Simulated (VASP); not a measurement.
Set up this calculation in VASP 6.6.1, as the native input.

- Task: relaxation of cell and atoms
- Functional: PBE
- Dispersion: D4
- Potentials or basis: VASP PAW PBE potentials, release 64 (Pb_d)
- Cutoff: 500 eV
- k mesh: 14 × 14 × 14
- Occupations: gaussian, width 0.1 eV
- Spin: no spin polarisation
- Dipole correction: no
- Further INCAR settings: ALGO = Normal; EDIFF = 1e-07; IBRION = 2; EDIFFG = -0.002; NSW = 100; ISIF = 3

The structure of Pb lies in POSCAR:

```
Pb
1.0
    0.0000000000      2.4650000000      2.4650000000
    2.4650000000      0.0000000000      2.4650000000
    2.4650000000      2.4650000000      0.0000000000
Pb
1
Direct
    0.0000000000      0.0000000000      0.0000000000
```

These files were run (other wordings do the same):

INCAR

```
SYSTEM = Pb
PREC     = Accurate       ! precision mode
ENCUT    = 500            ! plane-wave cutoff, eV
EDIFF    = 1E-7           ! SCF threshold, eV
ISMEAR   = 0              ! smearing method
SIGMA    = 0.1            ! smearing width, eV
LREAL    = .FALSE.        ! projectors in reciprocal space
LASPH    = .TRUE.         ! aspherical terms in the spheres
NELM     = 120            ! most SCF steps
ALGO     = Normal         ! electronic algorithm
ISIF     = 3              ! what is computed and relaxed
LWAVE    = .FALSE.        ! write WAVECAR
LCHARG   = .FALSE.        ! write CHGCAR
GGA      = PE             ! functional
IVDW     = 13             ! dispersion correction
IBRION   = 2              ! ionic algorithm
NSW      = 100            ! ionic steps
EDIFFG   = -0.002         ! ionic threshold
GGA_COMPAT= .FALSE.      
NELMIN   = 4
```

KPOINTS

```
regular mesh
0
G
  14 14 14
  0 0 0
```

Potentials or basis: VASP PAW PBE potentials, release 64 (Pb_d).

Command:

```bash
$ cat potpaw_PBE.64/Pb_d/POTCAR > POTCAR
$ mpirun -np 1 vasp_std > vasp.out
```

Results of the run:

```
Relaxed volume                        : 30.46 Å³/atom
Relaxed cell                          : a = 3.506 Å, b = 3.506 Å, c = 3.506 Å, α = 60.00°, β = 60.00°, γ = 60.00°
Space group after relaxing (to 0.1 Å) : Fm-3m (No. 225)
Energy gained by relaxing             : 1.3 meV/atom
Ionic steps                           : 3
Pressure after relaxing               : 0.0 GPa
Band gap on the k mesh                : zero (bands 7 and 8 overlap by 8.93 eV)
Dispersion energy per atom            : -0.429 eV
```

Caveat: spin-orbit coupling is left out, which moves the levels of the heavy elements.

Wall time 40 s on 1 thread of Intel Xeon 8481C, with other jobs on the host, peak memory 0.19 GiB.
